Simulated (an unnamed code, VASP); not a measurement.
SiGe3: VASP beside the unnamed code

```
Si Ge
1.0
     4.07392    0.00000    0.00000
     0.00000    4.07392    0.00000
     0.00000    0.00000    5.74052
Si Ge
1 3
Cartesian
  0.0000 0.0000 0.0000
  0.0000 2.0370 1.4024
  2.0370 2.0370 2.8703
  2.0370 0.0000 4.3382
```

Change from the starting cell: hydrostatic strain +2.6%.

Alike in both runs: task single point; functional HSE06; k mesh 4 × 4 × 4; occupations fermi-dirac, width 0.02 eV; no spin polarisation.

```csv
,VASP,unnamed code
version,VASP 6.6.1,unnamed code
potentials or method,"VASP PAW PBE potentials, release 64 (Si, Ge_d)","plane waves, PAW"
plane-wave cutoff (eV),520,420
valence electrons in the cell,46,46
```

VASP gave:

* pressure (GPa): -4.9
* traceless stress, the component that is largest in VASP (GPa): -0.63
* rms of the force components (eV/Å): 0.006

**Question.** What did the unnamed code give for the same quantities?

**Answer.** Pressure (GPa): -4.9; traceless stress, the component that is largest in VASP (GPa): -0.63; rms of the force components (eV/Å): 0.003.

Atom by atom the forces differ by 0.004 eV/Å (rms over components). The unnamed code's warnings: stress exchange threshold loose, stress scf threshold loose.
